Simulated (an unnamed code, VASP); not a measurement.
**One calculation of TiO2, two programs**

```
Ti O
1.0
     3.39215    0.00000    0.00000
     0.00000    3.39215    0.00000
     0.00000    0.00000    5.31095
Ti O
2 4
Direct
  0.50000 0.50000 0.50000
  0.00000 0.00000 0.00000
  0.00000 0.50000 0.65798
  0.50000 0.00000 0.84202
  0.50000 0.00000 0.34202
  0.00000 0.50000 0.15798
```

Alike in both runs: functional PBE; k mesh 6 × 6 × 4; occupations gaussian, width 0.1 eV; no spin polarisation.

The unnamed code relaxed the structure, and its values are those at the end. VASP's run is a single point on that final structure, the one shown.

|  | VASP | unnamed code |
| --- | --- | --- |
| version | VASP 6.6.1 | unnamed code |
| potentials or method | VASP PAW PBE potentials, release 64 (Ti_sv, O) | scalar-relativistic, plane waves, PAW |
| plane-wave cutoff (eV) | 520 | 420 |
| valence electrons in the cell | 48 | 48 |

```tsv
	VASP	unnamed code	unnamed code less VASP
gap on the k mesh at the Fermi level (eV)	2.52	2.54	+0.018
least direct gap on the mesh (eV)	2.54	2.56	+0.017
pressure (GPa)	0.7	-0.1	-0.76
rms of the force components (eV/Å)	0.027	0.003	-0.0235
```

With one functional, cell and mesh, what is left measures potentials, basis and numerics.

Cost of the runs:

|  | unnamed code | VASP |
| --- | --- | --- |
| wall time | 26 s | not given |
| run on | 1 thread | 1 core |
| processor | Intel Xeon Platinum 8259CL (Skylake/Cascade Lake) | Intel Xeon 6975P-C (Granite Rapids) |
| launch command | `dft run input.yaml --threads 1 --pin off --max-ram 2560MiB --backend cpu --events-out ev --progress --plain --runs-dir out` | `mpirun -np 1 vasp_std > vasp.out` |

Each run was timed once on a host shared with other jobs, which can slow it. The unnamed code's time covers its whole relaxation, of 7 steps. The unnamed code was a development build. These times show the scale of the cost.
